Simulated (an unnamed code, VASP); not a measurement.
**ZrB2: VASP beside the unnamed code**

```
Zr B
1.0
     3.13350    0.00000    0.00000
    -1.56675    2.71369    0.00000
     0.00000    0.00000    3.48852
Zr B
1 2
Direct
  0.00000 0.00000 0.00000
  0.33333 0.66667 0.50000
  0.66667 0.33333 0.50000
```

Alike in both runs: functional LDA; k mesh 15 × 15 × 10; occupations fermi-dirac, width 0.15 eV; no spin polarisation.

The unnamed code relaxed the structure, and its values are those at the end. VASP's run is a single point on that final structure, the one shown.

|  | VASP | unnamed code |
| --- | --- | --- |
| version | VASP 6.6.1 | unnamed code |
| potentials or method | VASP PAW LDA potentials, release 64 (Zr_sv, B) | scalar-relativistic, plane waves, PAW |
| plane-wave cutoff (eV) | 520 | 420 |
| valence electrons in the cell | 18 | 18 |

|  | VASP | unnamed code | unnamed code less VASP |
| --- | --- | --- | --- |
| gap on the k mesh at the Fermi level (eV) | none | none | - |
| pressure (GPa) | 0.5 | 0.0 | -0.45 |

The unnamed code warns that its potentials were made for another functional, while VASP's fit it. LDA's correlation is that of Perdew and Zunger in VASP and of Perdew and Wang (1992) in the unnamed code. A gap of «none» marks a metal or a gap that the smearing closes.

Cost of the runs:

|  | VASP | unnamed code |
| --- | --- | --- |
| wall time | not given | 5.2 s |
| run on | 1 core | 4 threads |
| processor | Intel Xeon Platinum 8488C (Sapphire Rapids) | Arm Neoverse V1 |
| launch command | `mpirun -np 1 vasp_std > vasp.out` | `dft run input.yaml --threads 4 --pin off --max-ram 10240MiB --backend cpu --events-out ev --progress --plain --runs-dir out` |

Each run was timed once on a host shared with other jobs, which can slow it. The unnamed code's time covers its whole relaxation, of 4 steps. The unnamed code was a development build. These times show the scale of the cost.
